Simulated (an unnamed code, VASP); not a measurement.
## WS2 in VASP and in the unnamed code

```
CELL_PARAMETERS angstrom
3.15421 0.00000 0.00000
-1.57710 2.73162 0.00000
0.00000 0.00000 12.13991
ATOMIC_POSITIONS crystal
W 0.33333 0.66667 0.25000
W 0.66667 0.33333 0.75000
S 0.36079 0.72158 0.62029
S 0.66667 0.33333 0.12029
S 0.33333 0.66667 0.87971
S 0.66667 0.33333 0.37971
```

Alike in both runs: task single point; functional PBE; dispersion D3(BJ); k mesh 12 × 12 × 4; occupations gaussian, width 0.05 eV; no spin polarisation.

|  | VASP | unnamed code |
| --- | --- | --- |
| version | VASP 6.6.1 | unnamed code |
| potentials or method | VASP PAW PBE potentials, release 64 (W_sv, S) | scalar-relativistic, plane waves, PAW |
| plane-wave cutoff (eV) | 520 | 420 |
| valence electrons in the cell | 52 | 52 |

```tsv
	VASP	unnamed code	unnamed code less VASP
gap on the k mesh at the Fermi level (eV)	0.87	0.85	-0.017
least direct gap on the mesh (eV)	1.81	1.80	-0.013
pressure (GPa)	0.4	0.4	+0.04
traceless stress, the component that is largest in VASP (GPa)	3.91	3.92	+0.003
rms of the force components (eV/Å)	0.579	0.580	+0.0008
```

Atom by atom the forces differ by 0.002 eV/Å (rms over components).

Neither program's run includes spin-orbit coupling.

Cost of the runs:

- unnamed code: 22 s of wall time on 2 threads of an Arm Neoverse V2, started by `dft run input.yaml --threads 2 --pin off --max-ram 5120MiB --backend cpu --events-out ev --progress --plain --runs-dir out`.

Each run was timed once on a shared host, so it is rough. A run may also have computed things that aren't shown. The unnamed code was a development build.
